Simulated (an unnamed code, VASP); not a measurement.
**Au in VASP and in the unnamed code**

The input INCAR:

```
ALGO = Normal
EDIFF = 1E-6
ENCUT = 500
GGA = RE
GGA_COMPAT = False
ISIF = 2
ISMEAR = -1
LASPH = True
LCHARG = False
LREAL = False
LWAVE = False
NBANDS = 18
NELM = 120
PREC = Accurate
SIGMA = 0.1
```

KPOINTS

```
k-points
0
Gamma
  13 13 12
```

POSCAR

```
Au
1.0
   -3.0663441924      3.4905860671      1.3900423641
    3.4905860671     -3.0663441924      1.3900423641
    2.0097370740      2.0097370740     -0.6130425937
Au
2
Direct
    0.0075288316      0.9924711684      0.0000000000
    0.7424711684      0.2575288316      0.5000000000
```

Input for the unnamed code:

```yaml
crystal:
  lattice:
    - [-3.0663441924, 3.4905860671, 1.3900423641]
    - [3.4905860671, -3.0663441924, 1.3900423641]
    - [2.009737074, 2.009737074, -0.6130425937]
  atoms:
    - { symbol: Au, position: [0.0075288316, 0.9924711684, 0.0] }
    - { symbol: Au, position: [0.7424711684, 0.2575288316, 0.5] }
hamiltonian:
  xc: revpbe
  pseudopotentials:
    kind: paw
    paw:
      Au: "pseudopotentials/Au.paw"
basis:
  ecutwfc: 420
  fft_grid_basis: typed
kpoints:
  mp_grid: { grid: [13, 13, 12], shift: [0, 0, 0] }
magnetization:
  spin_polarized: false
scf:
  occupations: { method: fermi_dirac, width: 0.1 }
  lower_state_search: "off"
output:
  stress: true
  write_density: true
  write_potential: true
  elf: true
  volumetric_format: npy
```

Alike in both runs: task single point; functional revPBE; k mesh 13 × 13 × 12; occupations fermi-dirac, width 0.1 eV; no spin polarisation.

|  | VASP | unnamed code |
| --- | --- | --- |
| version | VASP 6.6.1 | unnamed code |
| potentials or method | VASP PAW PBE potentials, release 64 (Au) | plane waves (420 eV) with PAW, scalar-relativistic |
| plane-wave cutoff (eV) | 500 | 420 |
| valence electrons in the cell | 22 | 38 |

The unnamed code gave:

| Item | Value |
| --- | --- |
| pressure (GPa) | -0.1 |
| traceless stress, the component that is largest in VASP (GPa) | -0.80 |

Task: Which values does VASP return?

Result: Pressure (GPa): -0.3; traceless stress, the component that is largest in VASP (GPa): -0.78.

VASP's potentials were made for PBE, not for revPBE. The functional is the same, so the differences come from potentials, cutoffs and numerics. VASP's potentials hold 22 valence electrons a cell and the unnamed code's 38, so a difference there can come from the potentials and not from the codes.

Spin-orbit coupling is off throughout.

How long it took:

|  | VASP | unnamed code |
| --- | --- | --- |
| wall time | not given | 13 s |
| run on | 1 core | 2 threads |
| processor | virtual AMD Turin | Arm Neoverse V2 |
| launch command | `mpirun -np 1 vasp_std > vasp.out` | not recorded |

Each run was timed once on a shared host, so it is rough. A time includes anything else that the run computed. The unnamed code was a development build. These times show the scale of the cost.
